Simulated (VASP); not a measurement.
Wanted: the native input for a VASP 6.6.1 run.

```yaml
Task: relaxation of cell and atoms
Functional: PBE
Potentials_or_basis: VASP PAW PBE potentials, release 64 (Al, B, P)
Cutoff: 500 eV
k_mesh: 5 × 5 × 2
Occupations: gaussian, width 0.2 eV
Spin: no spin polarisation
Dipole_correction: no
Further_INCAR_settings: ALGO = Normal; EDIFF = 1e-07; IBRION = 2; EDIFFG = -0.08; NSW = 36; ISIF = 3
```

The structure of Al4B3P lies in POSCAR:

```
Al4B3P
1.0
    3.4156256700      0.0000000000      0.0000000000
    0.0000000000      3.4156256700      0.0000000000
    0.0000000000      0.0000000000      8.2611436900
Al B P
4 3 1
Direct
    0.0000000000      0.5000000000      0.1614600000
    0.5000000000      0.0000000000      0.1614600000
    0.0000000000      0.5000000000      0.8385400000
    0.5000000000      0.0000000000      0.8385400000
    0.5000000000      0.5000000000      0.0000000000
    0.0000000000      0.0000000000      0.3010900000
    0.0000000000      0.0000000000      0.6989100000
    0.5000000000      0.5000000000      0.5000000000
```

The cell was generated, and may not be a known phase.

The input as run:

INCAR

```
  ALGO = Normal
  EDIFF = 1E-7
  EDIFFG = -0.08
  ENCUT = 500
  GGA = PE
  GGA_COMPAT = False
  IBRION = 2
  ISIF = 3
  ISMEAR = 0
  LASPH = True
  LCHARG = False
  LREAL = False
  LWAVE = False
  NELM = 120
  NELMIN = 4
  NSW = 36
  PREC = Accurate
  SIGMA = 0.2
```

KPOINTS

```
k-points
0
Gamma
  5 5 2
```

Potentials or basis: VASP PAW PBE potentials, release 64 (Al, B, P).

The run is started by

```bash
$ cat potpaw_PBE.64/Al/POTCAR potpaw_PBE.64/B/POTCAR potpaw_PBE.64/P/POTCAR > POTCAR
$ mpirun -np 1 vasp_std > vasp.out
```

It gave:

```json
{
 "Relaxed volume": "12.64 Å³/atom",
 "Relaxed cell": "a = 4.038 Å, b = 4.038 Å, c = 6.200 Å, α = 90.00°, β = 90.00°, γ = 90.00°",
 "Space group after relaxing (to 0.1 Å)": "P4/mmm (No. 123)",
 "Energy gained by relaxing": "573.3 meV/atom",
 "Ionic steps": "26",
 "Pressure after relaxing": "-0.3 GPa",
 "Largest force after relaxing": "0.041 eV/Å",
 "Band gap on the k mesh": "zero (bands 13 and 14 overlap by 1.79 eV)"
}
```

Caveat: the k points lie up to 0.51 Å⁻¹ apart in the final cell, too coarse for converged energies and pressures of a metal; a cell axis changed by over 15 % at a fixed basis, so the end point is rough; the relaxation stopped at a loose force limit of 0.08 eV/Å, so its end isn't a converged minimum.

It took 8.6 min on 1 thread of Intel Xeon 8481C, with other jobs on the host, peak memory 0.21 GiB.
